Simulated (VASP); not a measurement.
# PbO2 (Fm-3m) in VASP: elastic constants with PBEsol

Aim: the elastic constants of PbO2 with PBEsol.

Program: VASP 6.6.1. These are calculated values, not measurements. Logs are shortened: lines on timing, memory, paths and dates and some standing lists are left out, and cuts for length are marked.

## 1. The cell of the first run

The structure is cubic, space group Fm-3m (No. 225). The conventional cell has a = 5.404 Å, b = 5.404 Å, c = 5.404 Å, α = 90.00°, β = 90.00°, γ = 90.00°. Pb (site symmetry m-3m) has 8 O at 2.34 Å within 3.1 Å. O (site symmetry -43m) has 4 Pb at 2.34 Å and 6 O at 2.70 Å within 3.1 Å.

## 2. Elastic constants, PBEsol

Contents of INCAR:

```
PREC = Accurate
ENCUT = 600
EDIFF = 1E-8
ISMEAR = -1
SIGMA = 0.05
LREAL = F
LASPH = T
NELM = 80
ALGO = Normal
ISIF = 3
LWAVE = F
LCHARG = F
GGA = PS
NBANDS = 20
IBRION = 6
NFREE = 2
POTIM = 0.015
NSW = 1
```

Contents of KPOINTS:

```
regular mesh
0
Gamma
  7 7 7
```

Contents of POSCAR:

```
PbO2
1.0
    0.0000000000      2.7019920000      2.7019920000
    2.7019920000      0.0000000000      2.7019920000
    2.7019920000      2.7019920000      0.0000000000
Pb O
1 2
Direct
    0.0000000000      0.0000000000      0.0000000000
    0.7500000000      0.7500000000      0.7500000000
    0.2500000000      0.2500000000      0.2500000000
```

Potentials or basis: VASP PAW PBE potentials, release 64 (Pb_d, O).

On the command line:

```
$ cat potpaw_PBE.64/Pb_d/POTCAR potpaw_PBE.64/O/POTCAR > POTCAR
$ mpirun -np 1 vasp_std > vasp.out
```

OUTCAR:

```text
PREC = Accurate
   ENCUT = 600
   EDIFF = 1E-8
   ISMEAR = -1
   LREAL = F
   LASPH = T
   NELM = 80
   ISIF = 3
   GGA = PS
   IBRION = 6
   NFREE = 2
   POTIM = 0.015
   NSW = 1

 ion  position               nearest neighbor table
   1  0.000  0.000  0.000-   2 2.34   2 2.34   2 2.34   3 2.34   3 2.34   3 2.34   3 2.34   2 2.34

   2  0.750  0.750  0.750-   1 2.34   1 2.34   1 2.34   1 2.34
   3  0.250  0.250  0.250-   1 2.34   1 2.34   1 2.34   1 2.34

  LATTYP: Found a face centered cubic cell.
 ALAT       =     5.4039840000

  Lattice vectors:

 A1 = (   0.0000000000,   2.7019920000,   2.7019920000)
 A2 = (   2.7019920000,   0.0000000000,   2.7019920000)
 A3 = (   2.7019920000,   2.7019920000,   0.0000000000)

Analysis of symmetry for initial positions (statically):
=====================================================================
 Subroutine PRICEL returns:
 Original cell was already a primitive cell.

 Routine SETGRP: Setting up the symmetry group for a
 face centered cubic supercell.

 Subroutine GETGRP returns: Found 48 space group operations
 (whereof 48 operations were pure point group operations)
 out of a pool of 48 trial point group operations.

The static configuration has the point symmetry O_h .

Analysis of symmetry for dynamics (positions and initial velocities):
=====================================================================
 Subroutine PRICEL returns:
 Original cell was already a primitive cell.

 Routine SETGRP: Setting up the symmetry group for a
 face centered cubic supercell.

 Subroutine GETGRP returns: Found 48 space group operations
 (whereof 48 operations were pure point group operations)
 out of a pool of 48 trial point group operations.

The dynamic configuration has the point symmetry O_h .

 Subroutine INISYM returns: Found 48 space group operations
 (whereof 48 operations are pure point group operations),
 and found     1 'primitive' translations

----------------------------------------------------------------------------------------

                                     Primitive cell

  volume of cell :      39.4532

  direct lattice vectors                    reciprocal lattice vectors
     0.000000000  2.701992000  2.701992000    -0.185048660  0.185048660  0.185048660
     2.701992000  0.000000000  2.701992000     0.185048660 -0.185048660  0.185048660
     2.701992000  2.701992000  0.000000000     0.185048660  0.185048660 -0.185048660

  length of vectors
     3.821193732  3.821193732  3.821193732     0.320513682  0.320513682  0.320513682

  position of ions in fractional coordinates (direct lattice)
     0.000000000  0.000000000  0.000000000
     0.750000000  0.750000000  0.750000000
     0.250000000  0.250000000  0.250000000

  ion indices of the primitive-cell ions
   primitive index   ion index
                 1           1
                 2           2
                 3           3

----------------------------------------------------------------------------------------

 KPOINTS: regular mesh

Automatic generation of k-mesh.
 Grid dimensions read from file:
 generate k-points for:    7    7    7

 Generating k-lattice:

  Cartesian coordinates                     Fractional coordinates (reciprocal lattice)
    -0.026435523  0.026435523  0.026435523     0.142857143  0.000000000  0.000000000
     0.026435523 -0.026435523  0.026435523     0.000000000  0.142857143  0.000000000
[... 100 lines left out ...]

  energy without entropy =      -16.76229587  energy(sigma->0) =      -16.76544628

------------------------ aborting loop because EDIFF is reached ----------------------------------------

  FORCE on cell =-STRESS in cart. coord.  units (eV):
  Direction    XX          YY          ZZ          XY          YZ          ZX
  --------------------------------------------------------------------------------------
  -------------------------------------------------------------------------------------
  Total       -1.3989693     -1.3989693     -1.3989693      0.0000000      0.0000000      0.0000000
  in kB      -56.8115431    -56.8115431    -56.8115431      0.0000000      0.0000000      0.0000000
  external PRESSURE =     -56.8115431 kB  Pullay stress =       0.0000000 kB
[... 92 lines left out ...]
  FREE ENERGIE OF THE ION-ELECTRON SYSTEM (eV)
  ---------------------------------------------------
  free  energy   TOTEN  =       -16.7816502629 eV

  energy  without entropy=      -16.7763153261  energy(sigma->0) =      -16.77898279

[... ionic steps 4 to 14 ...]

--------------------------------------- Ionic step       15  -------------------------------------------

 number of electron      25.9999997 magnetization

------------------------ aborting loop because EDIFF is reached ----------------------------------------
[... 69 lines left out ...]
--------------------------------------- Ionic step       17  -------------------------------------------

 number of electron      25.9999997 magnetization

 Free energy of the ion-electron system (eV)
  ---------------------------------------------------
  ext. energy  EPLUGINS =         0.00000000
  ---------------------------------------------------
  free energy    TOTEN  =       -16.76789260 eV

  energy without entropy =      -16.76159126  energy(sigma->0) =      -16.76474193

 E-fermi :   5.5071     XC(G=0): -11.4194

 val. band max:        5.3903497716   @ k =  -0.7143  -0.2857  -0.4286
 cond. band min:       5.5212247407   @ k =   0.1429   0.1429   0.0000
 fundamental gap:      0.1308749691
 Fermi energy:         5.5070988279

 k-point     1 :       0.0000    0.0000    0.0000
  band No.  band energies     occupation
      1     -12.9820      2.00000
      2     -10.1540      2.00000
      3     -10.1401      2.00000
      4     -10.1358      2.00000
      5     -10.0816      2.00000
      6      -9.8931      2.00000
[... 541 lines left out ...]
     19      20.5240      0.00000
     20      20.9674      0.00000

 [... further k-points ...]

------------------------ aborting loop because EDIFF is reached ----------------------------------------

  FORCE on cell =-STRESS in cart. coord.  units (eV):
  Direction    XX          YY          ZZ          XY          YZ          ZX
  --------------------------------------------------------------------------------------
  -------------------------------------------------------------------------------------
  Total       -1.3941890     -1.3980094     -1.3980094      0.0000000     -0.0162353      0.0000000
  in kB      -56.6174165    -56.7725644    -56.7725644      0.0000000     -0.6593095      0.0000000
  external PRESSURE =     -56.7208485 kB  Pullay stress =       0.0000000 kB
[... 18 lines left out ...]
  FREE ENERGIE OF THE ION-ELECTRON SYSTEM (eV)
  ---------------------------------------------------
  free  energy   TOTEN  =       -16.7678925988 eV

  energy  without entropy=      -16.7615912575  energy(sigma->0) =      -16.76474193

 INTERNAL STRAIN TENSORS FROM STRAINED CELLS
 ============================================

 INTERNAL STRAIN TENSOR FOR ION    1 for displacements in x,y,z  (eV/Angst):
          X           Y           Z          XY          YZ          ZX
  --------------------------------------------------------------------------------
  x    -0.00000     0.00000    -0.00000     0.00000     0.00000    -0.00000
  y    -0.00000    -0.00000     0.00000     0.00000     0.00000     0.00000
  z     0.00000    -0.00000    -0.00000    -0.00000    -0.00000     0.00000

 INTERNAL STRAIN TENSORS FROM DISPLACED ATOMS
 ============================================

 INTERNAL STRAIN TENSOR FOR ION    1 for displacements in x,y,z  (eV/Angst):
          X           Y           Z          XY          YZ          ZX
  --------------------------------------------------------------------------------
  x     0.00000     0.00000     0.00000     0.00000     0.00000     0.00000
  y     0.00000     0.00000     0.00000     0.00000     0.00000     0.00000
  z     0.00000     0.00000     0.00000     0.00000     0.00000     0.00000

 INTERNAL STRAIN TENSOR FOR ION    3 for displacements in x,y,z  (eV/Angst):
          X           Y           Z          XY          YZ          ZX
  --------------------------------------------------------------------------------
  x    -0.00000     0.00000     0.00000     0.00000    -1.07652     0.00000
  y    -0.00000     0.00000    -0.00000     0.00000     0.00000    -1.07652
  z    -0.00000    -0.00000     0.00000    -1.07652     0.00000     0.00000

 Eigenvectors and eigenvalues of the dynamical matrix
 ----------------------------------------------------

   1 f  =   12.107656 THz    76.074648 2PiTHz  403.867939 cm-1    50.073220 meV
             X         Y         Z           dx          dy          dz
      0.000000  0.000000  0.000000    -0.000000   -0.000000    0.000000
      4.052988  4.052988  4.052988     0.525972   -0.472603    0.000000
      1.350996  1.350996  1.350996    -0.525972    0.472603    0.000000
[... 43 lines left out ...]
   9 f/i=    0.004439 THz     0.027892 2PiTHz    0.148072 cm-1     0.018359 meV
             X         Y         Z           dx          dy          dz
      0.000000  0.000000  0.000000    -0.116630   -0.042917   -0.922146
      4.052988  4.052988  4.052988    -0.032469   -0.011948   -0.256718
      1.350996  1.350996  1.350996    -0.032469   -0.011948   -0.256718

--------------------------------------------------------------------------------------------------------

 ELASTIC MODULI CONTR FROM IONIC RELAXATION (kBar)
 Direction    XX          YY          ZZ          XY          YZ          ZX
 --------------------------------------------------------------------------------
 XX          -0.0000      0.0000     -0.0000     -0.0000     -0.0000     -0.0000
 YY           0.0000     -0.0000      0.0000     -0.0000      0.0000      0.0000
 ZZ          -0.0000      0.0000     -0.0000      0.0000      0.0000     -0.0000
 XY          -0.0000     -0.0000      0.0000     -9.8076     -0.0000      0.0000
 YZ          -0.0000      0.0000      0.0000     -0.0000     -9.8076      0.0000
 ZX          -0.0000      0.0000     -0.0000      0.0000      0.0000     -9.8076
 --------------------------------------------------------------------------------

 TOTAL ELASTIC MODULI (kBar)
 Direction    XX          YY          ZZ          XY          YZ          ZX
 --------------------------------------------------------------------------------
 XX        2824.4444    466.1365    466.1365     -0.0000     -0.0000     -0.0000
 YY         466.1365   2824.4444    466.1365     -0.0000      0.0000      0.0000
 ZZ         466.1365    466.1365   2824.4444     -0.0000      0.0000      0.0000
 XY          -0.0000     -0.0000     -0.0000     -2.9309     -0.0000      0.0000
 YZ          -0.0000      0.0000      0.0000     -0.0000     -2.9309      0.0000
 ZX          -0.0000      0.0000      0.0000      0.0000      0.0000     -2.9309
 --------------------------------------------------------------------------------
```

Run time: 7.5 min. Hardware: 1 thread of Intel Xeon Platinum 8259CL at 2.50GHz (Skylake/Cascade Lake), shared host; peak memory 0.3 GiB.

What came out:

```
Elastic constants C11, C12, C44                         : 277, 41, 0 GPa
Voigt bulk modulus                                      : 120 GPa
Highest phonon frequency at Γ, LO-TO splitting left out : 404 cm⁻¹
```

Phonon frequencies in cm⁻¹ (negative: imaginary):
| q point | frequencies |
| --- | --- |
| (0.000, 0.000, 0.000) | 0 0 0 239 239 239 404 404 404 |

Elastic tensor in Voigt notation (GPa, in the Cartesian axes of the cell as first typed):
```
277  41  41   0   0   0
 41 277  41   0   0   0
 41  41 277   0   0   0
  0   0   0   0   0   0
  0   0   0   0   0   0
  0   0   0   0   0   0
```

Clamped-ion elastic tensor (GPa):
```
277  41  41   0   0   0
 41 277  41   0   0   0
 41  41 277   0   0   0
  0   0   0   1   0   0
  0   0   0   0   1   0
  0   0   0   0   0   1
```

Note on the elastic constants: the cell is under a tension of 5.7 GPa (a pressure of −5.7 GPa), the mean of the first three numbers on OUTCAR's first "in kB" line. With IBRION = 6, VASP's tables follow a convention in which the nine constants of the upper-left block (C11, C12, …, C33) lack the cell's pressure, while stability, moduli and sound speeds follow from the slopes of stress against strain, which include it. So 5.7 GPa was taken from those nine, and the others, such as C44, are unchanged. That makes C11 277 GPa in place of 282, and the Voigt bulk modulus 120 GPa in place of 125. The table in the OUTCAR excerpt is as VASP printed it.

Caveat: the cell is under stress, which shifts elastic constants; the elastic tensor has a negative eigenvalue, so either the cell is unstable as it stands or the mesh is too thin; the PAW data sets were made with another functional, which shifts forces and pressure a little; spin-orbit coupling is left out, which moves the levels of the heavy elements.
